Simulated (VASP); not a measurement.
Set up this calculation in VASP 6.6.1, as the native input.

- Task: relaxation of cell and atoms
- Functional: RPBE
- Potentials or basis: VASP PAW PBE potentials, release 64 (Ag)
- Cutoff: 500 eV
- k mesh: 5 × 5 × 5
- Occupations: fermi-dirac, width 0.1 eV
- Spin: no spin polarisation
- Dipole correction: no
- Further INCAR settings: ALGO = Normal; EDIFF = 1e-07; IBRION = 2; EDIFFG = -0.01; NSW = 80; ISIF = 3

The structure of Ag lies in POSCAR:

```
Ag
1.0
    5.1482893941      0.0000000000      0.0000000000
    0.0000000000      5.1482893941      0.0000000000
    0.0000000000      0.0000000000      5.1482893941
Ag
8
Direct
    0.0000000000      0.0000000000      0.0000000000
    0.5000000000      0.5000000000      0.5000000000
    0.2500000000      0.0000000000      0.5000000000
    0.7500000000      0.0000000000      0.5000000000
    0.5000000000      0.2500000000      0.0000000000
    0.5000000000      0.7500000000      0.0000000000
    0.0000000000      0.5000000000      0.2500000000
    0.0000000000      0.5000000000      0.7500000000
```

The input as run:

INCAR

```
SYSTEM = Ag
PREC = Accurate
ENCUT = 500
EDIFF = 1E-7
ISMEAR = -1
SIGMA = 0.1
LREAL = .False.
LASPH = .True.
NELM = 120
ALGO = Normal
ISIF = 3
LWAVE = .False.
LCHARG = .False.
GGA = RP
IBRION = 2
NSW = 80
EDIFFG = -0.01
GGA_COMPAT = .False.
NELMIN = 4
```

KPOINTS

```
Automatic mesh
0
Gamma
  5 5 5
  0 0 0
```

Potentials or basis: VASP PAW PBE potentials, release 64 (Ag).

Command:

```console
$ cat potpaw_PBE.64/Ag/POTCAR > POTCAR
$ mpirun -np 1 vasp_std > vasp.out
```

Results of the run:

```yaml
Relaxed_volume: 19.30 Å³/atom
Relaxed_cell: a = 5.364 Å, b = 5.364 Å, c = 5.364 Å, α = 90.00°, β = 90.00°, γ = 90.00°
Space_group_after_relaxing_to_0.1_Å: Pm-3n (No. 223)
Energy_gained_by_relaxing: 73.9 meV/atom
Ionic_steps: 3
Pressure_after_relaxing: 0.1 GPa
Band_gap_on_the_k_mesh: zero (bands 44 and 45 overlap by 1.41 eV)
```

Caveat: the PAW data sets were made with another functional, which shifts forces and pressure a little.

Run time: 2.8 min on 1 thread of Intel Xeon 8481C (shared host), peak memory 0.26 GiB.
